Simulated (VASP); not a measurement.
Wanted: the native input for a VASP 6.6.1 run.

```
Task                    : single point
Functional              : PBE
Potentials or basis     : VASP PAW PBE potentials, release 64 (Si, Hg)
Cutoff                  : 400 eV
k mesh                  : 10 × 10 × 10
Occupations             : fermi-dirac, width 0.087 eV
Spin                    : no spin polarisation
Dipole correction       : no
k mesh for the DOS      : 15 × 15 × 15
Occupations for the DOS : tetrahedron
Further INCAR settings  : ALGO = Normal; EDIFF = 1e-06; NBANDS = 15
```

SiHg:

```
Si Hg
1.0
     3.38569    0.00000    0.00000
     0.00000    3.38569    0.00000
     0.00000    0.00000    3.38569
Si Hg
1 1
Direct
  0.00000 0.00000 0.00000
  0.50000 0.50000 0.50000
```

One way to write it, as run:

POSCAR

```
SiHg
1.0
    3.3856940000      0.0000000000      0.0000000000
    0.0000000000      3.3856940000      0.0000000000
    0.0000000000      0.0000000000      3.3856940000
Si Hg
1 1
Direct
    0.0000000000      0.0000000000      0.0000000000
    0.5000000000      0.5000000000      0.5000000000
```

INCAR.step1

```
ALGO = Normal
EDIFF = 1E-6
ENCUT = 400
GGA = PE
GGA_COMPAT = False
ISIF = 2
ISMEAR = -1
LASPH = True
LCHARG = True
LORBIT = 11
LREAL = False
LWAVE = False
NBANDS = 15
NEDOS = 2001
NELM = 120
PREC = Accurate
SIGMA = 0.087
```

KPOINTS.step1

```
k-points
0
Gamma
  10 10 10
```

INCAR.step2

```
ALGO = Normal
EDIFF = 1E-6
ENCUT = 400
GGA = PE
GGA_COMPAT = False
ICHARG = 11
ISIF = 2
ISMEAR = -5
LASPH = True
LCHARG = False
LORBIT = 11
LREAL = False
LWAVE = False
NBANDS = 15
NEDOS = 2001
NELM = 120
PREC = Accurate
SIGMA = 0.087
```

KPOINTS.step2

```
k-points
0
Gamma
  15 15 15
```

Potentials or basis: VASP PAW PBE potentials, release 64 (Si, Hg).

Command:

```sh
$ cat potpaw_PBE.64/Si/POTCAR potpaw_PBE.64/Hg/POTCAR > POTCAR
$ cp INCAR.step1 INCAR
$ cp KPOINTS.step1 KPOINTS
$ mpirun -np 1 vasp_std > vasp.out
$ cp INCAR.step2 INCAR
$ cp KPOINTS.step2 KPOINTS
$ mpirun -np 1 vasp_std > vasp.out
```

Results of the run:

| Quantity | Value |
| --- | --- |
| Valence electrons inside the program's atomic spheres | Si 1.52; Hg 10.53 |

Wall time 22 s on 1 thread of Intel(R) Xeon(R) Processor (Emerald Rapids), with other jobs on the host, peak memory 0.17 GiB.
